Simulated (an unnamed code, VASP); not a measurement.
## Ta3Mo in VASP and in the unnamed code

```
Mo Ta
1.0
     6.59925   -0.12697   -0.13387
    -0.12697    6.59767   -0.13330
    -0.13387   -0.13330    6.55955
Mo Ta
4 12
Direct
  0.50784 0.00888 0.00977
  0.74185 0.24232 0.24174
  0.24571 0.24518 0.74764
  0.50595 0.50497 0.50373
  0.99391 0.99754 0.99527
  0.00438 0.50071 0.00409
  0.01001 0.01466 0.50841
  0.26460 0.26004 0.25959
  0.49143 0.48649 0.99214
  0.49531 0.00053 0.49828
  0.99071 0.48835 0.49192
  0.24923 0.74584 0.24694
  0.75273 0.75692 0.25628
  0.75024 0.25473 0.75336
  0.26265 0.75990 0.75989
  0.73550 0.74116 0.74280
```

Alike in both runs: task relaxation of cell and atoms; functional PBE; k mesh 3 × 3 × 3; occupations gaussian, width 0.1 eV; no spin polarisation.

|  | VASP | unnamed code |
| --- | --- | --- |
| version | VASP 6.6.1 | unnamed code |
| potentials or method | VASP PAW PBE potentials, release 64 (Mo_sv, Ta_pv) | scalar-relativistic, plane waves, PAW |
| plane-wave cutoff (eV) | 600 | 420 |
| valence electrons in the cell | 188 | 212 |

The unnamed code gave:

- gap on the k mesh at the Fermi level, each at its own relaxed structure (eV): none
- relaxed volume (Å³/atom): 17.55
- relaxed length of the cell vector where the two differ most in proportion (Å): 6.542

**Question.** What did VASP give for the same quantities?

**Answer.** gap on the k mesh at the Fermi level, each at its own relaxed structure (eV): none; relaxed volume (Å³/atom): 17.54; relaxed length of the cell vector where the two differ most in proportion (Å): 6.536.

A gap of «none» marks a metal or a gap that the smearing closes. VASP's potentials hold 188 valence electrons a cell and the unnamed code's 212, so a difference there can come from the potentials and not from the codes.

Spin-orbit coupling is off throughout.

Cost of the runs:

- unnamed code: 64 s of wall time on 4 threads of an Intel Xeon Platinum 8375C (Ice Lake), started by `dft run input.yaml --threads 4 --pin off --max-ram 9216MiB --backend cpu --events-out ev --progress --plain --runs-dir out`.

Each run was timed once on a shared host, so it is rough. The unnamed code's time covers its whole relaxation, of 5 steps. The unnamed code was a development build. These times show the scale of the cost.
